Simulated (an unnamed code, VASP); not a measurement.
**Two plane-wave programs on Sb**

File INCAR:

```
PREC = Accurate
ENCUT = 520
EDIFF = 1E-7
ISMEAR = 0
SIGMA = 0.15
LREAL = False
LASPH = True
NELM = 80
ALGO = Normal
ISIF = 2
LWAVE = False
LCHARG = False
GGA = PE
NBANDS = 12
```

KPOINTS

```
regular mesh
0
Gamma
  12 12 12
```

Contents of POSCAR:

```
Sb
1.0
    2.0860823220      1.2044001902      3.7440000000
   -2.0860823220      1.2044001902      3.7440000000
    0.0000000000     -2.4088003803      3.7440000000
Sb
2
Direct
    0.2336400000      0.2336400000      0.2336400000
    0.7663600000      0.7663600000      0.7663600000
```

Input for the unnamed code:

```yaml
crystal:
  lattice:
    - [2.086082322, 1.2044001902, 3.744]
    - [-2.086082322, 1.2044001902, 3.744]
    - [0.0, -2.4088003803, 3.744]
  atoms:
    - { symbol: Sb, position: [0.23364, 0.23364, 0.23364] }
    - { symbol: Sb, position: [0.76636, 0.76636, 0.76636] }
basis:
  ecutwfc: 420
kpoints:
  mp_grid: { grid: [12, 12, 12] }
hamiltonian:
  xc: pbe
scf:
  occupations: { method: gaussian, width: 0.15 }
output:
  forces: true
  stress: true
  eigenvalues: true
```

Change from the starting cell: strain -0.030 along x and y, +0.000 along z, atoms carried along.

Alike in both runs: task single point; functional PBE; k mesh 12 × 12 × 12; occupations gaussian, width 0.15 eV; no spin polarisation.

|  | VASP | unnamed code |
| --- | --- | --- |
| version | VASP 6.6.1 | unnamed code |
| potentials or method | VASP PAW PBE potentials, release 64 (Sb) | scalar-relativistic, plane waves, PAW |
| plane-wave cutoff (eV) | 520 | 420 |
| valence electrons in the cell | 10 | 30 |

|  | VASP | unnamed code | unnamed code less VASP |
| --- | --- | --- | --- |
| gap on the k mesh at the Fermi level (eV) | none | none | - |
| pressure (GPa) | 7.9 | 7.8 | -0.16 |
| traceless stress, the component that is largest in VASP (GPa) | -1.48 | -1.42 | +0.055 |
| rms of the force components (eV/Å) | 0.373 | 0.335 | -0.0378 |

Atom by atom the forces differ by 0.038 eV/Å (rms over components). A gap of «none» marks a metal or a gap that the smearing closes. VASP's potentials hold 10 valence electrons a cell and the unnamed code's 30, so a difference there can come from the potentials and not from the codes.

Spin-orbit coupling is off throughout.

Cost of the runs:

- unnamed code: 9.2 s of wall time on 1 thread of an Arm Neoverse V2, started by `dft run input.yaml --threads 1 --pin off --max-ram 2560MiB --backend cpu --events-out ev --progress --plain --runs-dir out`.

Each time is that of a single run on a host shared with other jobs, which can slow it. A time includes anything else that the run computed. The unnamed code was a development build.
